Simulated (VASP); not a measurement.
The system is NaH6.

```
Na H
1.0
     3.83432    0.00000    0.00000
     0.00000    3.83432    0.00000
     0.00000    0.00000    3.83432
Na H
1 6
Cartesian
  1.9172 1.9172 1.9172
  0.0000 0.0000 1.4968
  0.0000 0.0000 2.3376
  1.4968 0.0000 0.0000
  2.3376 0.0000 0.0000
  0.0000 1.4968 0.0000
  0.0000 2.3376 0.0000
```

The cell was generated, and may not be a known phase.

| Property | Result |
| --- | --- |
| Program | VASP 6.6.1 |
| Task | relaxation of cell and atoms |
| Functional | PBE |
| Potentials or basis | VASP PAW PBE potentials, release 64 (Na_pv, H) |
| Cutoff | 500 eV |
| k mesh | 10 × 10 × 10 |
| Occupations | gaussian, width 0.1 eV |
| Spin | no spin polarisation |

At the start: pressure 0.2 GPa; volume 8.05 Å³/atom.

**Question.** How do energy, volume and symmetry change on relaxing?

**Answer.** Over 10 steps the energy falls by 2.1 meV/atom and the volume is 8.71 Å³/atom (+8.2 %); space group Pm-3m (No. 221, to 0.1 Å) before and after.

Step by step:
| step | energy change (eV) | largest force (eV/Å) | pressure (GPa) | volume (Å³) |
| --- | --- | --- | --- | --- |
| 1 | 0.0000 | 0.1996 | 0.18 | 56.37 |
| 2 | -0.0032 | 0.1076 | 1.15 | 56.45 |
| 3 | -0.0041 | 0.0069 | 0.83 | 56.42 |
| 4 | -0.0057 | 0.0070 | 0.77 | 56.76 |
| 5 | -0.0098 | 0.0081 | 0.57 | 57.76 |
| 6 | -0.0143 | 0.0150 | 0.22 | 59.81 |
| 7 | -0.0149 | 0.0203 | 0.08 | 60.85 |
| 8 | -0.0149 | 0.0209 | 0.06 | 60.96 |
| 9 | -0.0140 | 0.1048 | -0.30 | 61.03 |
| 10 | -0.0150 | 0.0001 | -0.01 | 60.97 |

Final structure:
```cif
data_structure
_symmetry_space_group_name_H-M 'P 1'
_symmetry_Int_Tables_number 1
_cell_length_a 3.9360
_cell_length_b 3.9360
_cell_length_c 3.9360
_cell_angle_alpha 90.000
_cell_angle_beta 90.000
_cell_angle_gamma 90.000
_cell_volume 60.97
loop_
_atom_site_label
_atom_site_type_symbol
_atom_site_fract_x
_atom_site_fract_y
_atom_site_fract_z
_atom_site_occupancy
Na1 Na 0.50000 0.50000 0.50000 1
H1 H 0.00000 0.00000 0.39571 1
H2 H 0.00000 0.00000 0.60429 1
H3 H 0.39571 0.00000 0.00000 1
H4 H 0.60429 0.00000 0.00000 1
H5 H 0.00000 0.39571 0.00000 1
H6 H 0.00000 0.60429 0.00000 1
```

Caveat: an odd number of electrons without spin polarisation forces a metal; a magnetic or distorted state may lie lower.

Timing: the PBE cell relaxation behind this (7 atoms in its input) took 85 s of wall time on one MPI rank of Intel Xeon (Emerald Rapids). Launch command: `mpirun -np 1 vasp_std > vasp.out`. The host was shared with other jobs.
